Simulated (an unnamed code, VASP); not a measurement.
## FeCo2 in VASP and in the unnamed code

```
CELL_PARAMETERS angstrom
0.00000 2.65005 2.65005
2.65005 0.00000 2.65005
2.65005 2.65005 0.00000
ATOMIC_POSITIONS crystal
Fe 0.00000 0.00000 0.00000
Co 0.25000 0.25000 0.25000
Co 0.75000 0.75000 0.75000
```

Change from the starting cell: species swapped into the Al2Au type (Fm-3m, No. 225).

Alike in both runs: functional PBE; k mesh 6 × 6 × 6; occupations gaussian, width 0.1 eV; collinear spin.

The unnamed code relaxed the structure, and its values are those at the end. VASP's run is a single point on that final structure, the one shown.

```csv
,VASP,unnamed code
version,VASP 6.6.1,unnamed code
potentials or method,"VASP PAW PBE potentials, release 64 (Fe, Co)","scalar-relativistic, plane waves, PAW"
plane-wave cutoff (eV),520,420
valence electrons in the cell,26,50
```

The unnamed code gave:

* gap on the k mesh at the Fermi level (eV): none
* pressure (GPa): 0.0
* net moment per atom (μB): 0.98
* size of the moment on the site where the two differ most (μB): 0.69

**Question.** Which values does VASP return?

**Answer.** gap on the k mesh at the Fermi level (eV): none; pressure (GPa): 11.4; net moment per atom (μB): 1.93; size of the moment on the site where the two differ most (μB): 1.69.

The net moments are unlike, so the other rows may belong to different states. Site moments also hang on the region over which each program counts them. A gap of «none» marks a metal or a gap that the smearing closes. VASP's potentials hold 26 valence electrons a cell and the unnamed code's 50, so a difference there can come from the potentials and not from the codes.

Time and hardware:

|  | VASP | unnamed code |
| --- | --- | --- |
| wall time | not given | 12 s |
| run on | 1 core | 1 thread |
| processor | virtual AMD Turin | Intel Xeon Platinum 8581C (Emerald Rapids) |
| launch command | `mpirun -np 1 vasp_std > vasp.out` | `dft run input.yaml --threads 1 --pin off --max-ram 2560MiB --backend cpu --events-out ev --progress --plain --runs-dir out` |

Each run was timed once on a host shared with other jobs, which can slow it. The unnamed code's time covers its whole relaxation, of 7 steps. The unnamed code was a development build. These times show the scale of the cost.
